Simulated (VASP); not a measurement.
# Cu3N (Pm-3m) in VASP: notebook, part 2 of 2

VASP 6.6.1. The steps go on from the part before.

### Step 3. Single point, r2SCAN

This run uses another cell than the first one, of 13.60 Å³/atom.

POSCAR

```
Cu3N
1.0
    3.7893700971      0.0000000000      0.0000000000
    0.0000000000      3.7893700971      0.0000000000
    0.0000000000      0.0000000000      3.7893700971
Cu N
3 1
Direct
    0.5000000000      0.0000000000      0.0000000000
    0.0000000000      0.5000000000      0.0000000000
    0.0000000000      0.0000000000      0.5000000000
    0.0000000000      0.0000000000      0.0000000000
```

INCAR.step1

```
SYSTEM = Cu3N
  ALGO = Normal
  EDIFF = 1E-5
  ENCUT = 900
  GGA = PE
  GGA_COMPAT = .False.
  ISMEAR = -1
  LASPH = .True.
  LCHARG = .False.
  LREAL = .False.
  LWAVE = .True.
  NBANDS = 39
  NELM = 120
  PREC = Accurate
  SIGMA = 0.02
```

INCAR.step2

```
SYSTEM = Cu3N
  ALGO = Normal
  EDIFF = 1E-6
  ENCUT = 900
  GGA_COMPAT = .False.
  ISIF = 2
  ISMEAR = -1
  ISTART = 1
  LASPH = .True.
  LCHARG = .False.
  LMIXTAU = .True.
  LREAL = .False.
  LWAVE = .False.
  METAGGA = R2SCAN
  NBANDS = 39
  NELM = 120
  PREC = Accurate
  SIGMA = 0.02
```

KPOINTS

```
k-points
0
Gamma
  6 6 6
  0 0 0
```

Potentials or basis: VASP PAW PBE potentials, release 64 (Cu_sv_GW, N).

Run with:

```sh
$ cat potpaw_PBE.64/Cu_sv_GW/POTCAR potpaw_PBE.64/N/POTCAR > POTCAR
$ cp INCAR.step1 INCAR
$ mpirun -np 1 vasp_std > vasp.out
$ cp INCAR.step2 INCAR
$ mpirun -np 1 vasp_std > vasp.out
```

OUTCAR:

```text
SYSTEM = Cu3N
   EDIFF = 1E-6
   ENCUT = 900
   ISIF = 2
   ISMEAR = -1
   ISTART = 1
   LASPH = .True.
   LREAL = .False.
   METAGGA = R2SCAN
   NELM = 120
   PREC = Accurate

 ion  position               nearest neighbor table
   1  0.500  0.000  0.000-   4 1.89   4 1.89
   2  0.000  0.500  0.000-   4 1.89   4 1.89
   3  0.000  0.000  0.500-   4 1.89   4 1.89
   4  0.000  0.000  0.000-   1 1.89   2 1.89   3 1.89   3 1.89   2 1.89   1 1.89

  LATTYP: Found a simple cubic cell.
 ALAT       =     3.7893700971

  Lattice vectors:

 A1 = (   3.7893700971,   0.0000000000,   0.0000000000)
 A2 = (   0.0000000000,   3.7893700971,   0.0000000000)
 A3 = (   0.0000000000,   0.0000000000,   3.7893700971)

Analysis of symmetry for initial positions (statically):
=====================================================================
 Subroutine PRICEL returns:
 Original cell was already a primitive cell.

 Routine SETGRP: Setting up the symmetry group for a
 simple cubic supercell.

 Subroutine GETGRP returns: Found 48 space group operations
 (whereof 48 operations were pure point group operations)
 out of a pool of 48 trial point group operations.

The static configuration has the point symmetry O_h .

Analysis of symmetry for dynamics (positions and initial velocities):
=====================================================================
 Subroutine PRICEL returns:
 Original cell was already a primitive cell.

 Routine SETGRP: Setting up the symmetry group for a
 simple cubic supercell.

 Subroutine GETGRP returns: Found 48 space group operations
 (whereof 48 operations were pure point group operations)
 out of a pool of 48 trial point group operations.

The dynamic configuration has the point symmetry O_h .

 Subroutine INISYM returns: Found 48 space group operations
 (whereof 48 operations are pure point group operations),
 and found     1 'primitive' translations

----------------------------------------------------------------------------------------

                                     Primitive cell

  volume of cell :      54.4128

  direct lattice vectors                    reciprocal lattice vectors
     3.789370097  0.000000000  0.000000000     0.263896103  0.000000000  0.000000000
     0.000000000  3.789370097  0.000000000     0.000000000  0.263896103  0.000000000
     0.000000000  0.000000000  3.789370097     0.000000000  0.000000000  0.263896103

  length of vectors
     3.789370097  3.789370097  3.789370097     0.263896103  0.263896103  0.263896103

  position of ions in fractional coordinates (direct lattice)
     0.500000000  0.000000000  0.000000000
     0.000000000  0.500000000  0.000000000
     0.000000000  0.000000000  0.500000000
     0.000000000  0.000000000  0.000000000

  ion indices of the primitive-cell ions
   primitive index   ion index
                 1           1
                 2           2
                 3           3
                 4           4

----------------------------------------------------------------------------------------

 KPOINTS: k-points

Automatic generation of k-mesh.
 Grid dimensions read from file:
 generate k-points for:    6    6    6

 Generating k-lattice:

  Cartesian coordinates                     Fractional coordinates (reciprocal lattice)
     0.043982684  0.000000000  0.000000000     0.166666667  0.000000000  0.000000000
     0.000000000  0.043982684  0.000000000     0.000000000  0.166666667  0.000000000
     0.000000000  0.000000000  0.043982684     0.000000000  0.000000000  0.166666667

  Length of vectors
     0.043982684  0.043982684  0.043982684

  Shift w.r.t. Gamma in fractional coordinates (k-lattice)
     0.000000000  0.000000000  0.000000000

 Subroutine IBZKPT returns following result:
 ===========================================

 Found     20 irreducible k-points:

 Following reciprocal coordinates:
            Coordinates               Weight
  0.000000  0.000000  0.000000      1.000000
  0.166667  0.000000  0.000000      6.000000
  0.333333  0.000000  0.000000      6.000000
  0.500000  0.000000  0.000000      3.000000
  0.166667  0.166667  0.000000     12.000000
  0.333333  0.166667  0.000000     24.000000
[... 12 lines left out ...]
  0.500000  0.500000  0.333333      6.000000
  0.500000  0.500000  0.500000      1.000000
   k-points           NKPTS =     20   k-points in BZ     NKDIM =     20   number of bands    NBANDS=     39
   number of dos      NEDOS =    301   number of ions     NIONS =      4
   total plane-waves  NPLWV =  64000
   dimension x,y,z NGX =    40 NGY =   40 NGZ =   40
   dimension x,y,z NGXF=    80 NGYF=   80 NGZF=   80
   ions per type =               3   1
   NGX,Y,Z   is equivalent  to a cutoff of  17.55, 17.55, 17.55 a.u.
   NGXF,Y,Z  is equivalent  to a cutoff of  35.10, 35.10, 35.10 a.u.
 SYSTEM =  Cu3N
   PREC   = accura    normal or accurate (medium, high low for compatibility)
   ISTART =      1    job   : 0-new  1-cont  2-samecut
   ICHARG =      0    charge: 1-file 2-atom 10-const
   ISPIN  =      1    spin polarized calculation?
   LNONCOLLINEAR =      F non collinear calculations
   LSORBIT =      F    spin-orbit coupling
   LASPH  =      T    aspherical Exc in radial PAW
   ENCUT  =  900.0 eV  66.15 Ry    8.13 a.u.   9.27  9.27  9.27*2*pi/ulx,y,z
   NELM   =    120;   NELMIN=  2; NELMDL=  0     # of ELM steps
   EDIFF  = 0.1E-05   stopping-criterion for ELM
   LREAL  =      F    real-space projection
[... 7 lines left out ...]
   TEBEG  =    0.0;   TEEND  =   0.0 temperature during run
   PSTRESS=    0.0 pullay stress
   NELECT =      62.0000    total number of electrons
   NUPDOWN=      -1.0000    fix difference up-down
   EMIN   =  10.00;   EMAX   =-10.00  energy-range for DOS
   EFERMI =   0.00;   METHOD = LEGACY
   ISMEAR =    -1;   SIGMA  =   0.02  broadening in eV -4-tet -1-fermi 0-gaus
   EFERMI_NEDOS =   21; number of points for ismear=-14 and -15
   IALGO  =     38    algorithm
   IMIX   =      4    mixing-type and parameters
     AMIX     =   0.40;   BMIX     =  1.00
     AMIX_MAG =   1.60;   BMIX_MAG =  1.00
  volume/ion in A,a.u.               =      13.60        91.80
  Fermi-wavevector in a.u.,A,eV,Ry     =   1.709904  3.231250 39.780324  2.923771
  Thomas-Fermi vector in A             =   2.788302
   LORBIT       =      0    0 simple, 1 ext, 2 COOP (PROOUT), +10 PAW based schemes
   METAGGA = R2SCAN    functional components
   LHFCALC =     F    Hartree Fock is set to
   AEXX    =    0.0000 exact exchange contribution
   IVDW    =     0    specifies the selected vdW correction
   LEPSILON=     F    determine dielectric tensor
   LRPA    =     F    only Hartree local field effects (RPA)
 non-spin polarized calculation
  energy-cutoff  :      900.00
  volume of cell :       54.41
 maximum number of plane-waves:      3362
 NGX is ok and might be reduce to    40

 number of electron      61.9999982 magnetization

 Free energy of the ion-electron system (eV)
  ---------------------------------------------------
  ext. energy  EPLUGINS =         0.00000000
  ---------------------------------------------------
  free energy    TOTEN  =       -40.96548759 eV

  energy without entropy =      -40.96544726  energy(sigma->0) =      -40.96546743

 E-fermi :   5.0993     XC(G=0): -12.0075

 val. band max:        4.9967056187   @ k =   0.5000   0.5000   0.5000
 cond. band min:       5.2018884834   @ k =   0.5000   0.5000   0.0000
 fundamental gap:      0.2051828647
 Fermi energy:         5.0992824028

 k-point     1 :       0.0000    0.0000    0.0000
  band No.  band energies     occupation
      1    -111.4885      2.00000
      2    -111.4811      2.00000
      3    -111.4811      2.00000
      4     -67.4964      2.00000
      5     -67.4963      2.00000
      6     -67.4963      2.00000
[... 31 lines left out ...]
     38      17.8497      0.00000
     39      18.0411      0.00000
[... 796 lines left out ...]
     38      13.6601      0.00000
     39      16.4637      0.00000

------------------------ aborting loop because EDIFF is reached ----------------------------------------

  FORCE on cell =-STRESS in cart. coord.  units (eV):
  Direction    XX          YY          ZZ          XY          YZ          ZX
  --------------------------------------------------------------------------------------
  -------------------------------------------------------------------------------------
  Total       -0.1263148     -0.1263148     -0.1263148     -0.0000000      0.0000000     -0.0000000
  in kB       -3.7193209     -3.7193209     -3.7193209     -0.0000000      0.0000000     -0.0000000
  external PRESSURE =      -3.7193209 kB  Pullay stress =       0.0000000 kB

 VOLUME and BASIS-vectors are now :
 -----------------------------------------------------------------------------
  energy-cutoff  :      900.00
  volume of cell :       54.41
      direct lattice vectors                 reciprocal lattice vectors
     3.789370097  0.000000000  0.000000000     0.263896103  0.000000000  0.000000000
     0.000000000  3.789370097  0.000000000     0.000000000  0.263896103  0.000000000
     0.000000000  0.000000000  3.789370097     0.000000000  0.000000000  0.263896103

 POSITION                                       TOTAL-FORCE (eV/Angst)
 -----------------------------------------------------------------------------------
      1.89469      0.00000      0.00000         0.000000      0.000000      0.000000
      0.00000      1.89469      0.00000         0.000000      0.000000      0.000000
      0.00000      0.00000      1.89469         0.000000      0.000000      0.000000
      0.00000      0.00000      0.00000         0.000000      0.000000      0.000000
 -----------------------------------------------------------------------------------
    total drift:                               -0.000000     -0.000000     -0.000000

  FREE ENERGIE OF THE ION-ELECTRON SYSTEM (eV)
  ---------------------------------------------------
  free  energy   TOTEN  =       -40.9654875935 eV

  energy  without entropy=      -40.9654472578  energy(sigma->0) =      -40.96546743
```

Run time: 6.4 min. Hardware: 1 thread of Intel Xeon Platinum 8488C (Sapphire Rapids), shared host; peak memory 0.32 GiB.

Results:

```yaml
Free_energy: -40.9655 eV
Pressure: -0.4 GPa
Band_gap_on_the_k_mesh: 0.21 eV (least direct gap 0.80 eV)
```

Caveat: semilocal functionals underestimate gaps, and a narrow one can read as zero; the PAW data sets were made with another functional, which shifts forces and pressure a little. A k mesh can miss the band edges.
